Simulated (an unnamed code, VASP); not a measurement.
## One calculation of SnSe, two programs

```xyz
8
Lattice="4.1899 0.0000 0.0000 0.0000 4.1899 0.0000 0.0000 0.0000 21.9592" Properties=species:S:1:pos:R:3 pbc="T T T"
Sn    2.0949    0.0000    4.4021
Sn    2.0949    0.0000   14.8817
Sn    0.0000    2.0949    7.0775
Sn    0.0000    2.0949   17.5572
Se    2.0949    0.0000    7.0769
Se    2.0949    0.0000   17.5565
Se    0.0000    2.0949    4.4027
Se    0.0000    2.0949   14.8824
```

Change from the starting cell: mode 1 (-0.4 1/cm) frozen in, largest displacement +0.250 Å.

Alike in both runs: task single point; functional LDA; k mesh 6 × 6 × 2; occupations gaussian, width 0.05 eV; no spin polarisation.

|  | VASP | unnamed code |
| --- | --- | --- |
| version | VASP 6.6.1 | unnamed code |
| potentials or method | VASP PAW LDA potentials, release 64 (Sn_d, Se) | scalar-relativistic, plane waves, PAW |
| plane-wave cutoff (eV) | 520 | 420 |
| valence electrons in the cell | 80 | 120 |

The unnamed code gave:

* gap on the k mesh at the Fermi level (eV): 1.46
* least direct gap on the mesh (eV): 1.52
* rms of the force components (eV/Å): 0.001

Q: Which values does VASP return?

A: gap on the k mesh at the Fermi level (eV): 1.44; least direct gap on the mesh (eV): 1.50; rms of the force components (eV/Å): 0.014.

LDA's correlation is that of Perdew and Zunger in VASP and of Perdew and Wang (1992) in the unnamed code. Atom by atom the forces differ by 0.014 eV/Å (rms over components). VASP's potentials hold 80 valence electrons a cell and the unnamed code's 120, so a difference there can come from the potentials and not from the codes.

How long it took:

- unnamed code: 18 s of wall time on 2 threads of an Intel Xeon at 2.7 GHz, started by `dft run input.yaml --threads 2 --pin off --max-ram 5120MiB --backend cpu --events-out ev --progress --plain --runs-dir out`.

Each time is that of a single run on a host shared with other jobs, which can slow it. A time includes anything else that the run computed. The unnamed code was a development build. These times show the scale of the cost.
